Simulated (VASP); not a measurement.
A run of VASP 6.6.1 is set up as follows.

Contents of INCAR:

```
ALGO = Normal
EDIFF = 1E-8
ENCUT = 520
GGA = CA
ISIF = 2
ISMEAR = -1
LASPH = True
LCHARG = False
LEFG = True
LREAL = False
LWAVE = False
NBANDS = 24
NELM = 100
PREC = Accurate
SIGMA = 0.08
```

The input KPOINTS:

```
k-points
0
Gamma
  8 8 9
```

File POSCAR:

```
LaHg2
1.0
    4.9579982887      0.0000000000      0.0000000000
   -2.4789991444      4.2937524700      0.0000000000
    0.0000000000      0.0000000000      3.6764000000
La Hg
1 2
Direct
    0.0000000000      0.0000000000      0.0000000000
    0.3333333333      0.6666666667      0.5000000000
    0.6666666667      0.3333333333      0.5000000000
```

Potentials or basis: VASP PAW LDA potentials, release 64 (La, Hg).

Launch:

```console
$ cat potpaw_LDA.64/La/POTCAR potpaw_LDA.64/Hg/POTCAR > POTCAR
$ mpirun -np 1 vasp_std > vasp.out
```

(1) Estimate the pressure.

(2) Predict the band gap on the k mesh.

Answers

(1) -3.0 GPa.

(2) zero (an odd number of electrons rules out a gap without spin polarisation).

Caveat: the cell differs from its parent crystal (zz strain of +1 %); without QUAD_EFG the Cq values of the log hold for a quadrupole moment of 1 mb, not for the nuclei; spin-orbit coupling is left out, which moves the levels of the heavy elements.

The VASP run behind this (3 atoms in its input) needed 51 s (wall time) on one MPI rank of Intel Xeon 6975P-C (Granite Rapids). The host was shared with other jobs, which can slow a run.
